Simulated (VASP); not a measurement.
A run of VASP 6.6.1 is set up as follows.

INCAR

```
PREC = Accurate
ENCUT = 600
EDIFF = 1E-6
ISMEAR = 0
SIGMA = 0.01
LREAL = False
LASPH = True
NELM = 120
ALGO = Normal
ISIF = 2
LWAVE = False
LCHARG = False
GGA = PE
NBANDS = 15
GGA_COMPAT = False
```

The input KPOINTS:

```
regular mesh
0
Gamma
  10 10 10
```

The input POSCAR:

```
CaO
1.0
    0.0000000000      2.3975501188      2.3975501188
    2.3975501188      0.0000000000      2.3975501188
    2.3975501188      2.3975501188      0.0000000000
Ca O
1 1
Direct
    0.0000000000      0.0000000000      0.0000000000
    0.5000000000      0.5000000000      0.5000000000
```

Potentials or basis: VASP PAW PBE potentials, release 64 (Ca_sv, O).

Command:

```console
$ cat potpaw_PBE.64/Ca_sv/POTCAR potpaw_PBE.64/O/POTCAR > POTCAR
$ mpirun -np 1 vasp_std > vasp.out
```

Task: Predict the band gap on the k mesh.

Result: 3.63 eV (least direct gap 4.01 eV).

Task: Predict the pressure.

Result: 2.9 GPa.

A k mesh can miss the band edges.

Run time: the PBE single point behind this (2 atoms in its input) took 9.8 s (wall time) on one MPI rank of Intel Xeon 6975P-C (Granite Rapids). The host was shared with other jobs, which can slow a run.
